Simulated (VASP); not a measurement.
Wanted: the native input for a VASP 6.6.1 run.

```
Task                   : single point
Functional             : PBE
Potentials or basis    : VASP PAW PBE potentials, release 64 (Se, Zr_sv)
Cutoff                 : 400 eV
k mesh                 : 12 × 12 × 1
Occupations            : gaussian, width 0.04 eV
Spin                   : no spin polarisation
Dipole correction      : yes
Further INCAR settings : ALGO = Normal; EDIFF = 1e-06; NBANDS = 19; NELMDL = -8
```

The structure of ZrSe2 lies in POSCAR:

```
ZrSe2
1.0
    3.7110028940      0.0000000000      0.0000000000
   -1.8555014470      3.2138227797      0.0000000000
    0.0000000000      0.0000000000     24.2600000000
Se Zr
2 1
Direct
    0.0000000000      0.0000000000      0.5576252776
    0.3333333333      0.6666666667      0.6905012829
    0.6666666667      0.3333333333      0.6240422872
```

The input as run:

INCAR

```
SYSTEM = ZrSe2
PREC = Accurate
ENCUT = 400
EDIFF = 1E-6
ISMEAR = 0
SIGMA = 0.04
LREAL = .False.
LASPH = .True.
NELM = 120
ALGO = Normal
ISIF = 2
LWAVE = .False.
LCHARG = .False.
LDIPOL = .True.
IDIPOL = 3
DIPOL = 0.5 0.5 0.624
GGA = PE
NBANDS = 19
GGA_COMPAT = .False.
NELMDL = -8
```

KPOINTS

```
regular mesh
0
Gamma
  12 12 1
  0 0 0
```

Potentials or basis: VASP PAW PBE potentials, release 64 (Se, Zr_sv).

Launch:

```sh
$ cat potpaw_PBE.64/Se/POTCAR potpaw_PBE.64/Zr_sv/POTCAR > POTCAR
$ mpirun -np 1 vasp_std > vasp.out
```

It gave:

The largest force is 0.124 eV/Å and the band gap on the k mesh is 0.23 eV (least direct gap 1.07 eV).

Caveat: semilocal functionals underestimate gaps, and a narrow one can read as zero.

It took 3.8 min on 1 thread of Intel Xeon 8481C (shared host), peak memory 0.32 GiB.
